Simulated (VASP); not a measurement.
TaN: single point with r2SCAN+rVV10

TaN:

```
CELL_PARAMETERS angstrom
0.00000 2.19349 2.19349
2.19349 0.00000 2.19349
2.19349 2.19349 0.00000
ATOMIC_POSITIONS crystal
Ta 0.00000 0.00000 0.00000
N 0.50000 0.50000 0.50000
```

```
Program             : VASP 6.6.1
Task                : single point
Functional          : r2SCAN
Dispersion          : rVV10
Potentials or basis : VASP PAW PBE potentials, release 64 (Ta_sv_GW, N)
Cutoff              : 770 eV
k mesh              : 16 × 16 × 16
Occupations         : gaussian, width 0.1 eV
Spin                : no spin polarisation
```

```
Pressure               : 0.5 GPa
Band gap on the k mesh : zero (bands 9 and 10 overlap by 4.14 eV)
```

Levels at points of the mesh, in eV from the Fermi level:
```csv
k point,band 5,band 6,band 7,band 8,band 9,band 10,band 11,band 12,band 13,band 14
"(0.00, 0.00, 0.00)",-20.05,-4.17,-4.17,-4.17,-2.17,-2.17,-2.17,0.18,0.18,1.82
"(0.50, 0.00, 0.00)",-17.01,-10.89,-8.02,-8.02,1.97,1.97,2.10,4.04,7.94,7.94
"(0.50, 0.50, 0.00)",-18.82,-7.10,-5.66,-5.01,-5.01,2.29,3.62,3.62,4.83,7.49
```

Wall time 6.2 min on 1 thread of AMD EPYC 7R43 64-Core Processor (Zen 3) (shared host), peak memory 0.3 GiB.

Caveat: the PAW data sets were made with another functional, which shifts forces and pressure a little; spin-orbit coupling is left out, which moves the levels of the heavy elements.
